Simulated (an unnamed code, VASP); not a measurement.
## One calculation of ZrRh2, two programs

```
CELL_PARAMETERS angstrom
-0.00020 -0.00086 -3.13144
2.12361 -3.71585 -0.00151
-6.61631 -3.85287 0.00002
ATOMIC_POSITIONS crystal
Zr 0.99998 0.00013 0.00000
Zr 0.00002 0.49988 0.50000
Rh 0.49998 0.49907 0.83515
Rh 0.50002 0.99904 0.33514
Rh 0.50002 0.00089 0.66485
Rh 0.49998 0.50099 0.16485
```

Change from the starting cell: AlB2 type (P6/mmm, No. 191); cell x2, atoms moved at random (sigma 0.1 Å) and cell strained at random (1.5 %), then relaxed without symmetry.

Alike in both runs: functional PBE; k mesh 8 × 6 × 4; occupations gaussian, width 0.1 eV; no spin polarisation.

The unnamed code relaxed the structure, and its values are those at the end. VASP's run is a single point on that final structure, the one shown.

|  | VASP | unnamed code |
| --- | --- | --- |
| version | VASP 6.6.1 | unnamed code |
| potentials or method | VASP PAW PBE potentials, release 64 (Zr_sv, Rh_pv) | scalar-relativistic, plane waves, PAW |
| plane-wave cutoff (eV) | 500 | 420 |
| valence electrons in the cell | 84 | 92 |

|  | VASP | unnamed code | unnamed code less VASP |
| --- | --- | --- | --- |
| gap on the k mesh at the Fermi level (eV) | none | none | - |
| pressure (GPa) | 0.1 | 0.0 | -0.07 |
| rms of the force components (eV/Å) | 0.006 | 0.005 | -0.0009 |

A gap of «none» marks a metal or a gap that the smearing closes. With one functional, cell and mesh, what is left measures potentials, basis and numerics. VASP's potentials hold 84 valence electrons a cell and the unnamed code's 92, so a difference there can come from the potentials and not from the codes.

Cost of the runs:

- unnamed code: 7.4 min of wall time on 1 thread of an Arm Neoverse V2, started by `dft run input.yaml --threads 1 --pin off --max-ram 2560MiB --backend cpu --events-out ev --progress --plain --runs-dir out`.

Each time is that of a single run on a host shared with other jobs, which can slow it. The unnamed code's time covers its whole relaxation, of 8 steps. The unnamed code was a development build.
